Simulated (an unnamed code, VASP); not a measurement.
## One calculation of Si12F, two programs

Contents of INCAR:

```
SYSTEM = Si12F
  ALGO = Normal
  DIPOL = 0.5 0.5 0.301
  EDIFF = 1E-6
  ENCUT = 520
  GGA = PE
  GGA_COMPAT = .FALSE.
  IDIPOL = 3
  ISIF = 2
  ISMEAR = 0
  ISPIN = 2
  IVDW = 12
  LASPH = .TRUE.
  LCHARG = .TRUE.
  LDIPOL = .TRUE.
  LELF = .TRUE.
  LORBIT = 11
  LREAL = .FALSE.
  LVACPOTAV = .TRUE.
  LVHAR = .TRUE.
  LWAVE = .FALSE.
  MAGMOM = 0 0 0 0 0 0 0 0 0 0 0 0 1
  NBANDS = 44
  NELM = 200
  NELMDL = -8
  PREC = Accurate
  SIGMA = 0.05
```

File KPOINTS:

```
k-points
0
G
  4 5 1
  0 0 0
```

Contents of POSCAR:

```
Si12F
1.0
    7.6671881066      0.0000000000      0.0000000000
    0.0000000000      5.4215207028      0.0000000000
    0.0000000000      0.0000000000     20.6877892746
Si F
12 1
Direct
    0.2500000000      0.0000000000      0.1933507707
    0.7500000000      0.0000000000      0.1933507707
    0.0000000000      0.2500000000      0.1933507707
    0.5000000000      0.2500000000      0.1933507707
    0.0000000000      0.5038916242      0.2835650177
    0.5000000000      0.5038916242      0.2835650177
    0.2500000000      0.7461083758      0.2835650177
    0.7500000000      0.7461083758      0.2835650177
    0.2500000000      0.0085912032      0.3716099953
    0.7500000000      0.0085912032      0.3716099953
    0.0000000000      0.2414087968      0.3716099953
    0.5000000000      0.2414087968      0.3716099953
    0.2500000000      0.3419245365      0.5166230733
```

Input for the unnamed code:

```yaml
crystal:
  lattice:
    - [7.6671881066, 0.0, 0.0]
    - [0.0, 5.4215207028, 0.0]
    - [0.0, 0.0, 20.6877892746]
  atoms:
    - { symbol: Si, position: [0.25, 0.0, 0.1933507707] }
    - { symbol: Si, position: [0.75, 0.0, 0.1933507707] }
    - { symbol: Si, position: [0.0, 0.25, 0.1933507707] }
    - { symbol: Si, position: [0.5, 0.25, 0.1933507707] }
    - { symbol: Si, position: [0.0, 0.5038916242, 0.2835650177] }
    - { symbol: Si, position: [0.5, 0.5038916242, 0.2835650177] }
    - { symbol: Si, position: [0.25, 0.7461083758, 0.2835650177] }
    - { symbol: Si, position: [0.75, 0.7461083758, 0.2835650177] }
    - { symbol: Si, position: [0.25, 0.0085912032, 0.3716099953] }
    - { symbol: Si, position: [0.75, 0.0085912032, 0.3716099953] }
    - { symbol: Si, position: [0.0, 0.2414087968, 0.3716099953] }
    - { symbol: Si, position: [0.5, 0.2414087968, 0.3716099953] }
    - { symbol: F, position: [0.25, 0.3419245365, 0.5166230733], spin: 1.0 }
basis:
  ecutwfc: 420
kpoints:
  mp_grid: { grid: [4, 5, 1] }
hamiltonian:
  xc: pbe
  dispersion: d3bj
scf:
  occupations: { method: gaussian, width: 0.05 }
output:
  forces: true
  eigenvalues: true
  populations: true
magnetization:
  spin_polarized: true
efield:
  axis: 3
  dipole_correction: true
  ramp_width: 0.04
```

Alike in both runs: task single point; functional PBE; dispersion D3(BJ); k mesh 4 × 5 × 1; occupations gaussian, width 0.05 eV; collinear spin.

|  | VASP | unnamed code |
| --- | --- | --- |
| version | VASP 6.6.1 | unnamed code |
| potentials or method | VASP PAW PBE potentials, release 64 (Si, F) | scalar-relativistic, plane waves, PAW |
| plane-wave cutoff (eV) | 520 | 420 |
| valence electrons in the cell | 55 | 55 |

|  | VASP | unnamed code | unnamed code less VASP |
| --- | --- | --- | --- |
| gap on the k mesh at the Fermi level (eV) | none | none | - |
| rms of the force components (eV/Å) | 0.264 | 0.243 | -0.0210 |
| net moment per atom (μB) | 0.01 | 0.04 | +0.035 |
| size of the moment on the site where the two differ most (μB) | 0.01 | 0.43 | +0.420 |
| work function, face that differs most (eV) | 8.21 | 8.03 | -0.187 |

Site moments also hang on the region over which each program counts them. Atom by atom the forces differ by 0.027 eV/Å (rms over components). A gap of «none» marks a metal or a gap that the smearing closes.

Time and hardware:

- unnamed code: 38 s of wall time on 2 threads of an AMD EPYC 9R45 (Zen 5), started by `dft run input.yaml --threads 2 --pin off --max-ram 6144MiB --backend cpu --events-out ev --progress --plain --runs-dir out`.

Each time is that of a single run on a host shared with other jobs, which can slow it. A time includes anything else that the run computed. The unnamed code was a development build. These times show the scale of the cost.
